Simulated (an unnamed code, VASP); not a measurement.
Two plane-wave programs on GaP

File POSCAR:

```
GaP
1.0
    0.0170328125      2.7252500000      2.7252500000
    2.7252500000      0.0170328125      2.7252500000
    2.7422828125      2.7422828125      0.0000000000
Ga P
1 1
Direct
    0.0000000000      0.0000000000      0.0000000000
    0.7500000000      0.7500000000      0.7500000000
```

INCAR.step1

```
PREC = Accurate
ENCUT = 520
ISMEAR = 0
SIGMA = 0.05
LREAL = False
LASPH = True
NELM = 60
NBANDS = 16
GGA = PE
ALGO = Normal
EDIFF = 1E-4
LWAVE = True
LCHARG = False
```

The input INCAR.step2:

```
PREC = Accurate
ENCUT = 520
EDIFF = 1E-7
ISMEAR = 0
SIGMA = 0.05
LREAL = False
LASPH = True
NELM = 60
ALGO = Normal
ISIF = 2
LWAVE = False
LCHARG = False
METAGGA = R2SCAN
LMIXTAU = True
NBANDS = 16
ISTART = 1
```

KPOINTS

```
Automatic mesh
0
Gamma
  8 8 8
```

Input for the unnamed code:

```yaml
crystal:
  lattice:
    - [0.0170328125, 2.72525, 2.72525]
    - [2.72525, 0.0170328125, 2.72525]
    - [2.7422828125, 2.7422828125, 0.0]
  atoms:
    - { symbol: Ga, position: [0.0, 0.0, 0.0] }
    - { symbol: P, position: [0.75, 0.75, 0.75] }
basis:
  ecutwfc: 500
kpoints:
  mp_grid: { grid: [8, 8, 8] }
hamiltonian:
  xc: r2scan
scf:
  occupations: { method: gaussian, width: 0.05 }
output:
  forces: true
  stress: true
  eigenvalues: true
```

Change from the starting cell: strain +0.0125 x Voigt [0, 0, 0, 0, 0, 1], atoms carried along.

Alike in both runs: task single point; functional r2SCAN; k mesh 8 × 8 × 8; occupations gaussian, width 0.05 eV; no spin polarisation.

|  | VASP | unnamed code |
| --- | --- | --- |
| version | VASP 6.6.1 | unnamed code |
| potentials or method | VASP PAW PBE potentials, release 64 (Ga_d, P) | scalar-relativistic, plane waves, PAW |
| plane-wave cutoff (eV) | 520 | 500 |
| valence electrons in the cell | 18 | 18 |

```tsv
	VASP	unnamed code	unnamed code less VASP
gap on the k mesh at the Fermi level (eV)	1.86	1.86	-0.005
least direct gap on the mesh (eV)	2.32	2.34	+0.022
pressure (GPa)	0.0	0.1	+0.06
traceless stress, the component that is largest in VASP (GPa)	-1.19	-1.18	+0.011
rms of the force components (eV/Å)	0.053	0.053	+0.0007
```

VASP's potentials were made for PBE, not for r2SCAN. Atom by atom the forces differ by 0.001 eV/Å (rms over components). The functional is the same, so the differences come from potentials, cutoffs and numerics.

How long it took:

- unnamed code: 11 s of wall time on 1 thread of an Arm Neoverse V2, started by `dft run input.yaml --threads 1 --pin off --max-ram 2560MiB --backend cpu --events-out ev --progress --plain --runs-dir out`.

Each run was timed once on a shared host, so it is rough. A run may also have computed things that aren't shown. The unnamed code was a development build.
